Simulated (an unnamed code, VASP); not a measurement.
## Two plane-wave programs on ZnO

File INCAR:

```
PREC = Accurate
ENCUT = 1340
EDIFF = 1E-6
ISMEAR = 0
SIGMA = 0.028999999999999998
LREAL = False
LASPH = True
NELM = 120
ALGO = Normal
ISIF = 2
LWAVE = False
LCHARG = False
GGA = PE
NBANDS = 26
GGA_COMPAT = False
```

The input KPOINTS:

```
Automatic mesh
0
Gamma
  9 9 5
```

Contents of POSCAR:

```
ZnO
1.0
    3.2493080000      0.0000000000      0.0000000000
   -1.6246540000      2.8139832727      0.0000000000
    0.0000000000      0.0000000000      5.2057090000
Zn O
2 2
Direct
    0.6666666667      0.3333333333      0.0000000000
    0.3333333333      0.6666666667      0.5000000000
    0.3333333333      0.6666666667      0.8790100000
    0.6666666667      0.3333333333      0.3790100000
```

The input input.yaml:

```yaml
crystal:
  lattice:
    - [3.249308, 0.0, 0.0]
    - [-1.624654, 2.8139832727, 0.0]
    - [0.0, 0.0, 5.205709]
  atoms:
    - { symbol: Zn, position: [0.6666666667, 0.3333333333, 0.0] }
    - { symbol: Zn, position: [0.3333333333, 0.6666666667, 0.5] }
    - { symbol: O, position: [0.3333333333, 0.6666666667, 0.87901] }
    - { symbol: O, position: [0.6666666667, 0.3333333333, 0.37901] }
hamiltonian:
  xc: pbe
  pseudopotentials: { kind: paw }
kpoints:
  mp_grid: { grid: [9, 9, 5] }
scf:
  occupations: { method: gaussian, width: 0.029 }
output:
  forces: true
  stress: true
  eigenvalues: true
  write_density: true
  write_potential: true
  elf: true
  volumetric_format: npy
```

Alike in both runs: task single point; functional PBE; k mesh 9 × 9 × 5; occupations gaussian, width 0.029 eV; no spin polarisation.

|  | VASP | unnamed code |
| --- | --- | --- |
| version | VASP 6.6.1 | unnamed code |
| potentials or method | VASP PAW PBE potentials, release 64 (Zn, O_h) | unnamed-code PAW |
| plane-wave cutoff (eV) | 1340 | 420 |
| valence electrons in the cell | 36 | 36 |

VASP gave:

| Property | Result |
| --- | --- |
| gap on the k mesh at the Fermi level (eV) | 0.79 |
| least direct gap on the mesh (eV) | 0.79 |
| pressure (GPa) | 5.8 |
| traceless stress, the component that is largest in VASP (GPa) | 1.16 |
| rms of the force components (eV/Å) | 0.042 |

Q: Estimate the unnamed code's values.

A: gap on the k mesh at the Fermi level (eV): 0.80; least direct gap on the mesh (eV): 0.80; pressure (GPa): 4.9; traceless stress, the component that is largest in VASP (GPa): 1.14; rms of the force components (eV/Å): 0.040.

Atom by atom the forces differ by 0.002 eV/Å (rms over components). With one functional, cell and mesh, what is left measures potentials, basis and numerics.

Noted on the unnamed code's run: odd divisions of the mesh miss points on the zone boundary, where band edges often lie, so the gap on the mesh can be too wide.

Cost of the runs:

|  | VASP | unnamed code |
| --- | --- | --- |
| wall time | not given | 9.7 s |
| run on | 1 core | 2 threads |
| processor | Intel Xeon 6975P-C (Granite Rapids) | Intel Xeon at 2.5 GHz (Skylake/Cascade Lake) |
| launch command | `mpirun -np 1 vasp_std > vasp.out` | `dft run input.yaml --threads 2 --pin off --max-ram 5632MiB --backend cpu --events-out ev --progress --plain --runs-dir out` |

Each run was timed once on a shared host, so it is rough. A time includes anything else that the run computed. The unnamed code was a development build.
